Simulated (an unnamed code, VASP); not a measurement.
# Li2ZnO2 in VASP and in the unnamed code

Contents of POSCAR:

```
Li2ZnO2
1.0
    3.1597202814      0.0000000000      0.0000000000
   -1.5798601407      2.7363980325      0.0000000000
    0.0000000000      0.0000000000      5.1779434802
Li Zn O
2 1 2
Direct
    0.6666666667      0.3333333333      0.6404971228
    0.3333333333      0.6666666667      0.3595028772
    0.0000000000      0.0000000000      0.0000000000
    0.6666666667      0.3333333333      0.2406659449
    0.3333333333      0.6666666667      0.7593340551
```

File INCAR.step1:

```
ALGO = Normal
EDIFF = 1E-5
ENCUT = 520
GGA = PE
ISIF = 2
ISMEAR = 0
KPAR = 2
LASPH = True
LCHARG = False
LREAL = False
LWAVE = True
NBANDS = 23
NELM = 100
PREC = Accurate
SIGMA = 0.02
```

INCAR.step2

```
ALGO = Normal
EDIFF = 1E-7
ENCUT = 520
GGA = PE
HFSCREEN = 0.2079
ISIF = 2
ISMEAR = 0
ISTART = 1
KPAR = 2
LASPH = True
LCHARG = False
LHFCALC = True
LREAL = False
LWAVE = False
NBANDS = 23
NELM = 100
PREC = Accurate
PRECFOCK = Fast
SIGMA = 0.02
```

The input KPOINTS:

```
k-points
0
Gamma
  6 6 4
```

Input for the unnamed code:

```yaml
crystal:
  lattice:
    - [3.1597202814, 0.0, 0.0]
    - [-1.5798601407, 2.7363980325, 0.0]
    - [0.0, 0.0, 5.1779434802]
  atoms:
    - { symbol: Li, position: [0.6666666667, 0.3333333333, 0.6404971228] }
    - { symbol: Li, position: [0.3333333333, 0.6666666667, 0.3595028772] }
    - { symbol: Zn, position: [0.0, 0.0, 0.0] }
    - { symbol: O, position: [0.6666666667, 0.3333333333, 0.2406659449] }
    - { symbol: O, position: [0.3333333333, 0.6666666667, 0.7593340551] }
basis:
  ecutwfc: 420
kpoints:
  mp_grid: { grid: [6, 6, 4] }
  band_path:
    path:
      - [[0.0, 0.0, 0.0], [0.5, 0.0, 0.0], [0.33333333, 0.33333333, 0.0], [0.0, 0.0, 0.0], [0.0, 0.0, 0.5], [0.5, 0.0, 0.5], [0.33333333, 0.33333333, 0.5], [0.0, 0.0, 0.5]]
      - [[0.5, 0.0, 0.5], [0.5, 0.0, 0.0]]
      - [[0.33333333, 0.33333333, 0.5], [0.33333333, 0.33333333, 0.0]]
    npoints: 4
hamiltonian:
  xc: hse06
scf:
  occupations: { method: gaussian, width: 0.02 }
output:
  forces: true
  stress: true
  eigenvalues: true
  populations: true
  dos: { projected: true, de: 0.02 }
  bader: false
  write_density: true
  write_potential: true
  elf: true
  volumetric_format: npy
```

Alike in both runs: task single point; functional HSE06; k mesh 6 × 6 × 4; occupations gaussian, width 0.02 eV; no spin polarisation.

|  | VASP | unnamed code |
| --- | --- | --- |
| version | VASP 6.6.1 | unnamed code |
| potentials or method | VASP PAW PBE potentials, release 64 (Li_sv, Zn, O) | scalar-relativistic, plane waves, PAW |
| plane-wave cutoff (eV) | 520 | 420 |
| valence electrons in the cell | 30 | 30 |

The unnamed code gave:

- gap on the k mesh at the Fermi level (eV): 4.66
- least direct gap on the mesh (eV): 4.88
- rms of the force components (eV/Å): 0.078

Task: What did VASP give for the same quantities?

Result: gap on the k mesh at the Fermi level (eV): 4.63; least direct gap on the mesh (eV): 4.84; rms of the force components (eV/Å): 0.069.

Atom by atom the forces differ by 0.011 eV/Å (rms over components). With one functional, cell and mesh, what is left measures potentials, basis and numerics. The unnamed code's warnings: stress exchange threshold loose, stress scf threshold loose.

Noted on VASP's run: the cutoff is under 1.25 times that of the potentials, so the pressure is a little rough.

Time and hardware:

- unnamed code: 221 s of wall time on 1 thread of an Intel Xeon 6975P-C (Granite Rapids), started by `dft run input.yaml --threads 1 --pin off --max-ram 2560MiB --backend cpu --events-out ev --progress --plain --runs-dir out`.

Each run was timed once on a shared host, so it is rough. A run may also have computed things that aren't shown. The unnamed code was a development build. These times show the scale of the cost.
